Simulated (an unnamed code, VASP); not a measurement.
ZnSe: VASP beside the unnamed code

File POSCAR:

```
ZnSe
1.0
    0.0000000000      2.8324246788      2.9040850232
    2.8324246788      0.0000000000      2.9040850232
    2.8324246788      2.8324246788      0.0000000000
Zn Se
1 1
Direct
    0.0000000000      0.0000000000      0.0000000000
    0.2500000000      0.2500000000      0.2500000000
```

The input INCAR.step1:

```
  PREC = Accurate
  ENCUT = 520
  EDIFF = 1E-5
  ISMEAR = 0
  SIGMA = 0.01
  LREAL = F
  LASPH = T
  NELM = 60
  ALGO = Normal
  ISIF = 2
  LWAVE = T
  LCHARG = F
  GGA = PE
  NBANDS = 16
  KPAR = 2
```

The input INCAR.step2:

```
  PREC = Accurate
  ENCUT = 520
  EDIFF = 1E-7
  ISMEAR = 0
  SIGMA = 0.01
  LREAL = F
  LASPH = T
  NELM = 60
  ALGO = Normal
  ISIF = 2
  LWAVE = F
  LCHARG = F
  GGA = PE
  LHFCALC = T
  HFSCREEN = 0.2079
  PRECFOCK = Normal
  ISTART = 1
  NBANDS = 16
  KPAR = 2
```

The input KPOINTS:

```
Automatic mesh
0
Gamma
  6 6 6
```

Input for the unnamed code:

```yaml
crystal:
  lattice:
    - [0.0, 2.8324246788, 2.9040850232]
    - [2.8324246788, 0.0, 2.9040850232]
    - [2.8324246788, 2.8324246788, 0.0]
  atoms:
    - { symbol: Zn, position: [0.0, 0.0, 0.0] }
    - { symbol: Se, position: [0.25, 0.25, 0.25] }
kpoints:
  mp_grid: { grid: [6, 6, 6] }
  band_path:
    path:
      - [0.0, 0.0, 0.0]
      - [-0.5, -0.5, 0.0]
      - [-0.375, -0.375, 0.25]
      - [-0.375, 0.0, 0.375]
      - [0.0, 0.0, 0.5]
      - [-0.5, -0.25, 0.25]
    npoints: 1
hamiltonian:
  xc: hse06
scf:
  occupations: { method: fixed }
  n_extra_bands: 4
output:
  forces: true
  stress: true
  eigenvalues: true
```

Change from the starting cell: uniaxial_z strain +2.5%.

Alike in both runs: task single point; functional HSE06; k mesh 6 × 6 × 6; no spin polarisation.

|  | VASP | unnamed code |
| --- | --- | --- |
| version | VASP 6.6.1 | unnamed code |
| potentials or method | VASP PAW PBE potentials, release 64 (Zn, Se) | plane waves, PAW |
| plane-wave cutoff (eV) | 520 | 420 |
| occupations | gaussian, width 0.01 eV | fixed |
| valence electrons in the cell | 18 | 28 |

The unnamed code gave:

```
gap on the k mesh at the Fermi level (eV)                     : 2.27
pressure (GPa)                                                : -0.4
traceless stress, the component that is largest in VASP (GPa) : -0.65
```

Which values does VASP return?

gap on the k mesh at the Fermi level (eV): 2.26; pressure (GPa): -0.4; traceless stress, the component that is largest in VASP (GPa): -0.65.

VASP's potentials hold 18 valence electrons a cell and the unnamed code's 28, so a difference there can come from the potentials and not from the codes. The unnamed code's warnings: stress exchange threshold loose, stress scf threshold loose.

Cost of the runs:

|  | VASP | unnamed code |
| --- | --- | --- |
| wall time | not given | 80 s |
| run on | 2 cores (one MPI rank each) | 4 threads |
| processor | AMD EPYC 9R45 (Zen 5) | Arm Neoverse N1 |
| launch command | `mpirun -np 2 vasp_std > vasp.out` | `dft run input.yaml --threads 4 --pin off --max-ram 5529MiB --backend cpu --events-out ev --progress --plain --runs-dir out` |

Each time is that of a single run on a host shared with other jobs, which can slow it. A time includes anything else that the run computed. The unnamed code was a development build. These times show the scale of the cost.
